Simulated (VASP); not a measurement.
# Ge3P5 (Cmmm) in VASP: notebook

The runs below take Ge3P5 through single point, with PBE.

Program: VASP 6.6.1. These are calculated values, not measurements. Logs are shortened: lines on timing, memory, paths and dates and some standing lists are left out, and cuts for length are marked.

**1. The cell of the first run**

It takes space group Cmmm (No. 65, orthorhombic). The conventional cell has a = 7.017 Å, b = 10.043 Å, c = 3.786 Å, α = 90.00°, β = 90.00°, γ = 90.00°. Ge (site symmetry mmm) has 10 P at 2.64 to 3.51 Å and 4 Ge at 3.17 Å within 3.6 Å. Within 3.6 Å of Ge (site symmetry m2m) lie 10 P at 2.58 to 3.14 Å and 4 Ge at 3.17 to 3.51 Å. P (site symmetry mmm) has 8 P at 2.53 to 3.06 Å and 4 Ge at 3.12 Å within 3.3 Å. Within 3.6 Å of P (site symmetry 2/m) lie 6 Ge at 2.58 to 3.06 Å and 8 P at 3.06 to 3.51 Å. Within 3.4 Å of P (site symmetry 2mm) lie 7 P at 2.53 to 3.34 Å and 6 Ge at 2.64 to 3.14 Å.

The cell was generated, and may not be a known phase.

**2. Single point, PBE**

Contents of INCAR:

```
SYSTEM = Ge3P5
PREC = Accurate
ENCUT = 500
EDIFF = 1E-6
ISMEAR = 0
SIGMA = 0.2
LREAL = .False.
LASPH = .True.
NELM = 120
ALGO = Normal
ISIF = 2
LWAVE = .False.
LCHARG = .True.
GGA = PE
LELF = .True.
LVHAR = .True.
NBANDS = 44
GGA_COMPAT = .False.
```

Contents of KPOINTS:

```
regular mesh
0
Gamma
  3 3 4
  0 0 0
```

Contents of POSCAR:

```
Ge3P5
1.0
    3.5083909125     -5.0212856379      0.0000000000
    3.5083909125      5.0212856379      0.0000000000
    0.0000000000      0.0000000000      3.7857948137
Ge P
3 5
Direct
    0.0000000000      0.0000000000      0.0000000000
    0.7469057588      0.2530942412      0.5000000000
    0.2530942412      0.7469057588      0.5000000000
    0.5000000000      0.5000000000      0.0000000000
    0.0000000000      0.5000000000      0.0000000000
    0.5000000000      0.0000000000      0.0000000000
    0.2617061675      0.2617061675      0.5000000000
    0.7382938325      0.7382938325      0.5000000000
```

Potentials or basis: VASP PAW PBE potentials, release 64 (Ge_d, P).

Started as:

```
> cat potpaw_PBE.64/Ge_d/POTCAR potpaw_PBE.64/P/POTCAR > POTCAR
> mpirun -np 1 vasp_std > vasp.out
```

OUTCAR:

```text
SYSTEM = Ge3P5
   PREC = Accurate
   ENCUT = 500
   EDIFF = 1E-6
   ISMEAR = 0
   LREAL = .False.
   LASPH = .True.
   NELM = 120
   ISIF = 2
   GGA = PE

 ion  position               nearest neighbor table
   1  0.000  0.000  0.000-   7 2.64   8 2.64   7 2.64   8 2.64
   2  0.747  0.253  0.500-   5 2.58   6 2.58   5 2.58   6 2.58
   3  0.253  0.747  0.500-   5 2.58   6 2.58   5 2.58   6 2.58
   4  0.500  0.500  0.000-   7 2.53   8 2.53   7 2.53   8 2.53
   5  0.000  0.500  0.000-   2 2.58   3 2.58   2 2.58   3 2.58
   6  0.500  0.000  0.000-   2 2.58   3 2.58   2 2.58   3 2.58
   7  0.262  0.262  0.500-   4 2.53   4 2.53   1 2.64   1 2.64
   8  0.738  0.738  0.500-   4 2.53   4 2.53   1 2.64   1 2.64

  LATTYP: Found a base centered orthorhombic cell.
 ALAT       =     7.0167818250
 B/A-ratio  =     1.4312218231
 C/A-ratio  =     0.5395343490

  Lattice vectors:

 A1 = (   3.5083909125,  -5.0212856379,   0.0000000000)
 A2 = (   3.5083909125,   5.0212856379,   0.0000000000)
 A3 = (   0.0000000000,   0.0000000000,   3.7857948137)

Analysis of symmetry for initial positions (statically):
=====================================================================
 Subroutine PRICEL returns:
 Original cell was already a primitive cell.

 Routine SETGRP: Setting up the symmetry group for a
 base centered orthorhombic supercell.

 Subroutine GETGRP returns: Found  8 space group operations
 (whereof  8 operations were pure point group operations)
 out of a pool of  8 trial point group operations.

The static configuration has the point symmetry D_2h.

Analysis of symmetry for dynamics (positions and initial velocities):
=====================================================================
 Subroutine PRICEL returns:
 Original cell was already a primitive cell.

 Routine SETGRP: Setting up the symmetry group for a
 base centered orthorhombic supercell.

 Subroutine GETGRP returns: Found  8 space group operations
 (whereof  8 operations were pure point group operations)
 out of a pool of  8 trial point group operations.

The dynamic configuration has the point symmetry D_2h.

 Subroutine INISYM returns: Found  8 space group operations
[... 89 lines left out ...]
   ICHARG =      2    charge: 1-file 2-atom 10-const
   ISPIN  =      1    spin polarized calculation?
   LNONCOLLINEAR =      F non collinear calculations
   LSORBIT =      F    spin-orbit coupling
   LASPH  =      T    aspherical Exc in radial PAW
   ENCUT  =  500.0 eV  36.75 Ry    6.06 a.u.  11.17 11.17  6.90*2*pi/ulx,y,z
   NELM   =    120;   NELMIN=  2; NELMDL= -5     # of ELM steps
   EDIFF  = 0.1E-05   stopping-criterion for ELM
   LREAL  =      F    real-space projection
[... 7 lines left out ...]
   TEBEG  =    0.0;   TEEND  =   0.0 temperature during run
   PSTRESS=    0.0 pullay stress
   NELECT =      67.0000    total number of electrons
   NUPDOWN=      -1.0000    fix difference up-down
   EMIN   =  10.00;   EMAX   =-10.00  energy-range for DOS
   EFERMI =   0.00;   METHOD = LEGACY
   ISMEAR =     0;   SIGMA  =   0.20  broadening in eV -4-tet -1-fermi 0-gaus
   EFERMI_NEDOS =   21; number of points for ismear=-14 and -15
   IALGO  =     38    algorithm
   IMIX   =      4    mixing-type and parameters
     AMIX     =   0.40;   BMIX     =  1.00
     AMIX_MAG =   1.60;   BMIX_MAG =  1.00
  volume/ion in A,a.u.               =      16.67       112.52
  Fermi-wavevector in a.u.,A,eV,Ry     =   1.301357  2.459208 23.041874  1.693530
  Thomas-Fermi vector in A             =   2.432496
   LORBIT       =      0    0 simple, 1 ext, 2 COOP (PROOUT), +10 PAW based schemes
   GGA     = PE    functional components
   LHFCALC =     F    Hartree Fock is set to
   AEXX    =    0.0000 exact exchange contribution
   IVDW    =     0    specifies the selected vdW correction
   LEPSILON=     F    determine dielectric tensor
   LRPA    =     F    only Hartree local field effects (RPA)
 non-spin polarized calculation
 Gauss-broadening in eV      SIGMA  =   0.20
  energy-cutoff  :      500.00
  volume of cell :      133.39
 maximum number of plane-waves:      3408
 NGX is ok and might be reduce to    48

 number of electron      66.9999968 magnetization

 Free energy of the ion-electron system (eV)
  ---------------------------------------------------
  ext. energy  EPLUGINS =         0.00000000
  ---------------------------------------------------
  free energy    TOTEN  =       -36.37767550 eV

  energy without entropy =      -36.33860349  energy(sigma->0) =      -36.35813949

 E-fermi :   7.8620     XC(G=0): -11.2274

 val. band max:        7.7624773581   @ k =   0.3333   0.3333   0.5000
 cond. band min:       7.9321114567   @ k =   0.0000   0.0000   0.0000
 fundamental gap:      0.1696340986
 Fermi energy:         7.8620022781

 k-point     1 :       0.0000    0.0000    0.0000
  band No.  band energies     occupation
      1     -16.8790      2.00000
      2     -16.8694      2.00000
      3     -16.8570      2.00000
      4     -16.8456      2.00000
      5     -16.8456      2.00000
      6     -16.8386      2.00000
[... 553 lines left out ...]
     43      11.5289      0.00000
     44      15.7021      0.00000

------------------------ aborting loop because EDIFF is reached ----------------------------------------

  FORCE on cell =-STRESS in cart. coord.  units (eV):
  Direction    XX          YY          ZZ          XY          YZ          ZX
  --------------------------------------------------------------------------------------
  -------------------------------------------------------------------------------------
  Total        0.0242036      0.2952310      0.1271202      0.0000000      0.0000000      0.0000000
  in kB        0.2907243      3.5461948      1.5269158      0.0000000      0.0000000      0.0000000
  external PRESSURE =       1.7879450 kB  Pullay stress =       0.0000000 kB

 VOLUME and BASIS-vectors are now :
 -----------------------------------------------------------------------------
  energy-cutoff  :      500.00
  volume of cell :      133.39
      direct lattice vectors                 reciprocal lattice vectors
     3.508390912 -5.021285638  0.000000000     0.142515476 -0.099576092  0.000000000
     3.508390912  5.021285638  0.000000000     0.142515476  0.099576092  0.000000000
     0.000000000  0.000000000  3.785794814     0.000000000  0.000000000  0.264145325

 POSITION                                       TOTAL-FORCE (eV/Angst)
 -----------------------------------------------------------------------------------
      0.00000      0.00000      0.00000         0.000000      0.000000      0.000000
      3.50839     -2.47957      1.89290         0.000000     -0.017472      0.000000
      3.50839      2.47957      1.89290         0.000000      0.017472      0.000000
      3.50839      0.00000      0.00000         0.000000      0.000000      0.000000
      1.75420      2.51064      0.00000         0.000000      0.000000      0.000000
      1.75420     -2.51064      0.00000         0.000000      0.000000      0.000000
      1.83634      0.00000      1.89290         0.008553      0.000000      0.000000
      5.18045      0.00000      1.89290        -0.008553      0.000000     -0.000000
 -----------------------------------------------------------------------------------
    total drift:                                0.000000     -0.000000     -0.000000

  FREE ENERGIE OF THE ION-ELECTRON SYSTEM (eV)
  ---------------------------------------------------
  free  energy   TOTEN  =       -36.3776754993 eV

  energy  without entropy=      -36.3386034895  energy(sigma->0) =      -36.35813949
```

Run time: 76 s. Hardware: 1 thread of Intel Xeon (Emerald Rapids), shared host; peak memory 0.25 GiB.

What came out:

```yaml
Free_energy: -36.3777 eV
Pressure: 0.2 GPa
Largest_force: 0.017 eV/Å
Band_gap_on_the_k_mesh: zero (an odd number of electrons rules out a gap without spin polarisation)
```

Forces in eV/Å, atoms in the order of the input:
```
Ge   0.000  0.000  0.000
Ge   0.000 -0.017  0.000
Ge   0.000  0.017  0.000
P    0.000  0.000  0.000
P    0.000  0.000  0.000
P    0.000  0.000  0.000
P    0.009  0.000  0.000
P   -0.009  0.000  0.000
```

Levels at points of the mesh, in eV from the Fermi level:
```tsv
k point	band 31	band 32	band 33	band 34	band 35	band 36	band 37	band 38
(0.00, 0.00, 0.00)	-1.10	-0.61	-0.14	-0.11	0.07	0.48	1.29	1.54
(0.00, 0.00, 0.50)	-1.08	0.55	0.56	0.95	1.18	1.81	2.02	2.72
```

Caveat: the k points lie up to 0.41 Å⁻¹ apart, too coarse for converged energies and pressures of a metal; an odd number of electrons without spin polarisation forces a metal; a magnetic or distorted state may lie lower.

**3. Single point, PBE**

This run uses another cell than the first one, of 16.73 Å³/atom.

Contents of INCAR:

```
SYSTEM = Ge3P5
  ALGO = Normal
  EDIFF = 1E-6
  ENCUT = 500
  GGA = PE
  GGA_COMPAT = .FALSE.
  ISIF = 2
  ISMEAR = 0
  LASPH = .TRUE.
  LCHARG = .TRUE.
  LELF = .TRUE.
  LREAL = .FALSE.
  LVHAR = .TRUE.
  LWAVE = .FALSE.
  NBANDS = 44
  NELM = 120
  PREC = Accurate
  SIGMA = 0.2
```

Contents of KPOINTS:

```
k-points
0
G
  3 3 4
  0 0 0
```

Contents of POSCAR:

```
Ge3P5
1.0
    3.4682622057     -4.8925532487      0.0000000000
    3.4682622057      4.8925532487      0.0000000000
    0.0000000000      0.0000000000      3.9438526464
Ge P
3 5
Direct
    0.5000000000      0.5000000000      0.0000000000
    0.7708194078      0.2291805922      0.5000000000
    0.2291805922      0.7708194078      0.5000000000
    0.0000000000      0.0000000000      0.0000000000
    0.0000000000      0.5000000000      0.0000000000
    0.5000000000      0.0000000000      0.0000000000
    0.2195383315      0.2195383315      0.5000000000
    0.7804616685      0.7804616685      0.5000000000
```

Potentials or basis: VASP PAW PBE potentials, release 64 (Ge_d, P).

Started as:

```
> cat potpaw_PBE.64/Ge_d/POTCAR potpaw_PBE.64/P/POTCAR > POTCAR
> mpirun -np 1 vasp_std > vasp.out
```

Wall time 72 s (1 thread of Intel Xeon 8481C, shared host); peak memory 0.26 GiB.

The run converged. Its results:

- Free energy: -36.2834 eV
- Pressure: 0.1 GPa
- Largest force: 0.040 eV/Å
- Band gap on the k mesh: zero (an odd number of electrons rules out a gap without spin polarisation)

Forces on the atoms (eV/Å):
```
Ge   0.000  0.000  0.000
Ge   0.000 -0.023  0.000
Ge   0.000  0.023  0.000
P    0.000  0.000  0.000
P    0.000  0.000  0.000
P    0.000  0.000  0.000
P    0.040  0.000  0.000
P   -0.040  0.000  0.000
```

Stress tensor (GPa, compression positive):
```
-0.31  0.00  0.00
 0.00  0.57  0.00
 0.00  0.00  0.04
```

Levels at points of the mesh, in eV from the Fermi level:
| k point | band 30 | band 31 | band 32 | band 33 | band 34 | band 35 | band 36 | band 37 |
| --- | --- | --- | --- | --- | --- | --- | --- | --- |
| (0.00, 0.00, 0.00) | -1.75 | -1.46 | -1.25 | -0.83 | -0.14 | -0.10 | 0.01 | 0.56 |
| (0.00, 0.00, 0.50) | -1.20 | -0.91 | 0.63 | 0.72 | 1.04 | 1.34 | 2.04 | 2.56 |

Caveat: the k points lie up to 0.40 Å⁻¹ apart, too coarse for converged energies and pressures of a metal; an odd number of electrons without spin polarisation forces a metal; a magnetic or distorted state may lie lower.

The gap in the log of VASP goes by the Fermi energy; the results here count the filled bands.